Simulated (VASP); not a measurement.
Rb4As:

```
CELL_PARAMETERS angstrom
5.75760 0.00000 0.00000
0.00000 5.75760 0.00000
0.00000 0.00000 5.75760
ATOMIC_POSITIONS crystal
Rb 0.50000 0.00000 0.00000
Rb 0.00000 0.50000 0.00000
Rb 0.00000 0.00000 0.50000
Rb 0.50000 0.50000 0.50000
As 0.00000 0.00000 0.00000
```

The cell was generated, and may not be a known phase.

| Quantity | Value |
| --- | --- |
| Program | VASP 6.6.1 |
| Task | relaxation of cell and atoms |
| Functional | PBE |
| Potentials or basis | VASP PAW PBE potentials, release 64 (Rb_sv, As_d) |
| Cutoff | 510 eV |
| k mesh | 4 × 4 × 4 |
| Occupations | gaussian, width 0.1 eV |
| Spin | no spin polarisation |

At the start: pressure 11.4 GPa; volume 38.17 Å³/atom.

Q: Where does the relaxation end?

A: Over 5 steps the energy falls by 654.2 meV/atom and the volume is 68.69 Å³/atom (+79.9 %); space group Pm-3m (No. 221, to 0.1 Å) before and after.

Step by step:
```tsv
step	energy change (eV)	largest force (eV/Å)	pressure (GPa)	volume (Å³)
1	0.0000	0.0000	11.41	190.86
2	-2.9474	0.0000	1.98	276.25
3	-3.2155	0.0000	0.69	309.77
4	-3.1709	0.0000	-0.63	384.75
5	-3.2712	0.0000	-0.09	343.46
```

Final structure:
```
CELL_PARAMETERS angstrom
7.00312 0.00000 0.00000
0.00000 7.00312 0.00000
0.00000 0.00000 7.00312
ATOMIC_POSITIONS crystal
Rb 0.50000 0.00000 0.00000
Rb 0.00000 0.50000 0.00000
Rb 0.00000 0.00000 0.50000
Rb 0.50000 0.50000 0.50000
As 0.00000 0.00000 0.00000
```

Caveat: the volume moved by over 15 % at a fixed basis, so the end points are rough.

Cost: the PBE cell relaxation behind this (5 atoms in its input) took 2.8 min on one MPI rank of AMD EPYC 9R45 (Zen 5). The command was `mpirun -np 1 vasp_std > vasp.out`. The host was shared, so the time is rough.
